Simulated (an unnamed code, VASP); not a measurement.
# One calculation of Ga2GeO3, two programs

```xyz
6
Lattice="5.5709 0.0000 0.0000 -2.7854 4.8245 0.0000 0.0000 0.0000 2.7201" Properties=species:S:1:pos:R:3 pbc="T T T"
Ga    0.0000    3.2164    0.0000
Ga    2.7854    1.6082    0.0000
Ge    0.0000    0.0000    0.0000
O     2.7854    0.0000    1.3601
O    -1.3927    2.4123    1.3601
O     1.3927    2.4123    1.3601
```

Change from the starting cell: species swapped into the YCo3Ni2 type (P6/mmm, No. 191).

Alike in both runs: functional PBE; k mesh 12 × 12 × 14; occupations gaussian, width 0.1 eV; no spin polarisation.

The unnamed code relaxed the structure, and its values are those at the end. VASP's run is a single point on that final structure, the one shown.

|  | VASP | unnamed code |
| --- | --- | --- |
| version | VASP 6.6.1 | unnamed code |
| potentials or method | VASP PAW PBE potentials, release 64 (Ga_d, Ge_d, O) | scalar-relativistic, plane waves, PAW |
| plane-wave cutoff (eV) | 520 | 420 |
| valence electrons in the cell | 58 | 58 |

VASP gave:

| Item | Value |
| --- | --- |
| gap on the k mesh at the Fermi level (eV) | none |
| pressure (GPa) | 0.6 |

Which values does the unnamed code return?

gap on the k mesh at the Fermi level (eV): none; pressure (GPa): 0.0.

A gap of «none» marks a metal or a gap that the smearing closes.

Time and hardware:

|  | unnamed code | VASP |
| --- | --- | --- |
| wall time | 5.7 min | not given |
| run on | 1 thread | 1 core |
| processor | Intel Xeon at 2.5 GHz (Skylake/Cascade Lake) | Intel Xeon 6975P-C (Granite Rapids) |
| launch command | `dft run input.yaml --threads 1 --pin off --max-ram 2560MiB --backend cpu --events-out ev --progress --plain --runs-dir out` | `mpirun -np 1 vasp_std > vasp.out` |

Each run was timed once on a shared host, so it is rough. The unnamed code's time covers its whole relaxation, of 7 steps. The unnamed code was a development build.
